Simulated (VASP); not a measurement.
A run of VASP 6.6.1 is set up as follows.

Contents of INCAR:

```
SYSTEM = AlPCl2
  PREC = Accurate
  ENCUT = 400
  EDIFF = 1E-6
  ISMEAR = 0
  SIGMA = 0.02
  LREAL = .False.
  LASPH = .True.
  NELM = 120
  ALGO = Normal
  ISIF = 2
  LWAVE = .False.
  LCHARG = .True.
  LDIPOL = .True.
  IDIPOL = 3
  DIPOL = 0.5 0.5 0.472
  GGA = PE
  IVDW = 12
  LELF = .True.
  LVHAR = .True.
  LVACPOTAV = .True.
  NBANDS = 19
  GGA_COMPAT = .False.
  NELMDL = -8
```

File KPOINTS:

```
Automatic mesh
0
Gamma
  9 9 1
  0 0 0
```

POSCAR

```
AlPCl2
1.0
    3.9820000000      0.0000000000      0.0000000000
   -1.9910000000      3.4485131579      0.0000000000
    0.0000000000      0.0000000000     33.9600000000
Al P Cl
1 1 2
Direct
    0.3333333333      0.6666666667      0.4829056052
    0.6666666667      0.3333333333      0.4610860507
    0.3333333333      0.6666666667      0.5425344344
    0.6666666667      0.3333333333      0.4021928560
```

Potentials or basis: VASP PAW PBE potentials, release 64 (Al, P, Cl).

Command:

```sh
$ cat potpaw_PBE.64/Al/POTCAR potpaw_PBE.64/P/POTCAR potpaw_PBE.64/Cl/POTCAR > POTCAR
$ mpirun -np 1 vasp_std > vasp.out
```

Q: Predict the largest force.

A: 1.434 eV/Å.

Q: Estimate the band gap on the k mesh.

A: 1.85 eV.

Q: Estimate the dispersion energy per atom.

A: -0.166 eV.

Forces in eV/Å, atoms in the order of the input:
```
Al   0.000  0.000 -1.123
P    0.000  0.000  1.053
Cl   0.000  0.000  1.434
Cl   0.000  0.000 -1.364
```

The PBE+D3(BJ) single point behind this (4 atoms in its input) took 2.8 min (wall time) on one MPI rank of Intel Xeon 8481C. The host was shared with other jobs.
